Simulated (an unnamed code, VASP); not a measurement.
# One calculation of InPd, two programs

File INCAR:

```
PREC = Accurate
ENCUT = 520
EDIFF = 1E-6
ISMEAR = 0
SIGMA = 0.15
LREAL = False
LASPH = True
NELM = 60
ALGO = Fast
ISIF = 2
LWAVE = False
LCHARG = True
GGA = PE
LELF = True
LVHAR = True
NBANDS = 18
```

KPOINTS

```
regular mesh
0
Gamma
  14 14 14
```

POSCAR

```
InPd
1.0
    3.3052635960      0.0000000000      0.0000000000
    0.0000000000      3.3052635960      0.0000000000
    0.0000000000      0.0000000000      3.3052635960
In Pd
1 1
Direct
   -0.0107680832      0.0000000000      0.0000000000
    0.5116178329      0.5000000000      0.5000000000
```

Input for the unnamed code:

```yaml
crystal:
  lattice:
    - [3.305263596, 0.0, 0.0]
    - [0.0, 3.305263596, 0.0]
    - [0.0, 0.0, 3.305263596]
  atoms:
    - { symbol: In, position: [-0.0107680832, 0.0, 0.0] }
    - { symbol: Pd, position: [0.5116178329, 0.5, 0.5] }
basis:
  ecutwfc: 420
kpoints:
  mp_grid: { grid: [14, 14, 14] }
hamiltonian:
  xc: pbe
scf:
  occupations: { method: gaussian, width: 0.15 }
output:
  forces: true
  stress: true
  eigenvalues: true
```

Change from the starting cell: mode 4 frozen in at -0.038 Å, strain +e along z and -e/2 along x and y +0.0000.

Alike in both runs: task single point; functional PBE; k mesh 14 × 14 × 14; occupations gaussian, width 0.15 eV; no spin polarisation.

|  | VASP | unnamed code |
| --- | --- | --- |
| version | VASP 6.6.1 | unnamed code |
| potentials or method | VASP PAW PBE potentials, release 64 (In_d, Pd) | scalar-relativistic, plane waves, PAW |
| plane-wave cutoff (eV) | 520 | 420 |
| valence electrons in the cell | 23 | 31 |

The unnamed code gave:

* gap on the k mesh at the Fermi level (eV): none
* pressure (GPa): 0.2
* traceless stress, the component that is largest in VASP (GPa): -0.13
* rms of the force components (eV/Å): 0.149

Question: Which values does VASP return?

Answer: gap on the k mesh at the Fermi level (eV): none; pressure (GPa): 0.3; traceless stress, the component that is largest in VASP (GPa): -0.13; rms of the force components (eV/Å): 0.152.

Atom by atom the forces differ by 0.003 eV/Å (rms over components). A gap of «none» marks a metal or a gap that the smearing closes. VASP's potentials hold 23 valence electrons a cell and the unnamed code's 31, so a difference there can come from the potentials and not from the codes.

Run times:

|  | unnamed code | VASP |
| --- | --- | --- |
| wall time | 8.1 s | not given |
| run on | 1 thread | 1 core |
| processor | Intel Xeon 6975P-C (Granite Rapids) | virtual AMD Turin |
| launch command | `dft run input.yaml --threads 1 --pin off --max-ram 2048MiB --backend cpu --events-out ev --progress --plain --runs-dir out` | `mpirun -np 1 vasp_std > vasp.out` |

Each time is that of a single run on a shared host, so it is rough. A time includes anything else that the run computed. The unnamed code was a development build. These times show the scale of the cost.
